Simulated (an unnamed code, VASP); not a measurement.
# One calculation of Ge, two programs

```xyz
4
Lattice="3.9348 0.0000 0.0000 -1.9674 3.4076 0.0000 0.0000 0.0000 6.6166" Properties=species:S:1:pos:R:3 pbc="T T T"
Ge    0.0000    2.2717    0.0072
Ge    1.9674    1.1359    3.3156
Ge    0.0000    2.2717    2.4674
Ge    1.9674    1.1359    5.7757
```

Change from the starting cell: strained cell.

Alike in both runs: functional r2SCAN; k mesh 9 × 9 × 6; occupations gaussian, width 0.01 eV; no spin polarisation.

The unnamed code relaxed the structure, and its values are those at the end. VASP's run is a single point on that final structure, the one shown.

```csv
,VASP,unnamed code
version,VASP 6.6.1,unnamed code
potentials or method,"VASP PAW PBE potentials, release 64 (Ge_d)","scalar-relativistic, plane waves, PAW"
plane-wave cutoff (eV),550,500
valence electrons in the cell,56,56
```

The unnamed code gave:

| Item | Value |
| --- | --- |
| gap on the k mesh at the Fermi level (eV) | 0.34 |
| least direct gap on the mesh (eV) | 0.36 |
| pressure (GPa) | 2.1 |

Problem. What did VASP give for the same quantities?

Solution. gap on the k mesh at the Fermi level (eV): 0.32; least direct gap on the mesh (eV): 0.33; pressure (GPa): 2.2.

VASP's potentials were made for PBE, not for r2SCAN. The unnamed code's warnings: stress scf threshold loose.

Cost of the runs:

|  | unnamed code | VASP |
| --- | --- | --- |
| wall time | 15 s | not given |
| run on | 4 threads | 1 core |
| processor | Arm Neoverse V2 | virtual AMD Turin |
| launch command | `dft run input.yaml --threads 4 --pin off --max-ram 10240MiB --backend cpu --events-out ev --progress --plain --runs-dir out` | `mpirun -np 1 vasp_std > vasp.out` |

Each run was timed once on a shared host, so it is rough. The unnamed code's time covers its whole relaxation, of 3 steps. The unnamed code was a development build.
